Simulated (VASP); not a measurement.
Set up this calculation in VASP 6.6.1, as the native input.

| Quantity | Value |
| --- | --- |
| Task | relaxation of shape and atoms at fixed volume |
| Functional | PBE |
| Potentials or basis | VASP PAW PBE potentials, release 64 (P) |
| Cutoff | 600 eV |
| k mesh | 17 × 17 × 10 |
| Occupations | fermi-dirac, width 0.05 eV |
| Spin | no spin polarisation |
| Dipole correction | no |
| Further INCAR settings | ALGO = Normal; EDIFF = 1e-06; IBRION = 2; EDIFFG = -0.005; NSW = 50; ISIF = 4 |

The structure of P lies in POSCAR:

```
P
1.0
    2.1473651896      0.0000000000      0.0000000000
   -1.0736825948      1.8596728054      0.0000000000
    0.0000000000      0.0000000000      3.6365118678
P
2
Direct
    0.3333333333      0.6666666667      0.2500000000
    0.6666666667      0.3333333333      0.7500000000
```

This isn't the form of P at room conditions, which is orthorhombic.

These files were run (other wordings do the same):

INCAR

```
PREC = Accurate ; ENCUT = 600
EDIFF = 1E-6 ; ISMEAR = -1
SIGMA = 0.05 ; LREAL = False
LASPH = True ; NELM = 100
ALGO = Normal ; ISIF = 4
LWAVE = False ; LCHARG = False
GGA = PE ; IBRION = 2
NSW = 50 ; EDIFFG = -0.005
```

KPOINTS

```
Automatic mesh
0
Gamma
  17 17 10
```

Potentials or basis: VASP PAW PBE potentials, release 64 (P).

Run with:

```sh
$ cat potpaw_PBE.64/P/POTCAR > POTCAR
$ mpirun -np 1 vasp_std > vasp.out
```

Results of the run:

The energy gained by relaxing is 15.3 meV/atom. The ionic steps are 5 and the pressure after relaxing is 236.6 GPa. The band gap on the k mesh is zero (bands 5 and 6 overlap by 19.77 eV).

It took 59 s on 1 thread of Intel(R) Xeon(R) Platinum 8259CL CPU @ 2.50GHz (Skylake/Cascade Lake) (shared host), peak memory 0.14 GiB.
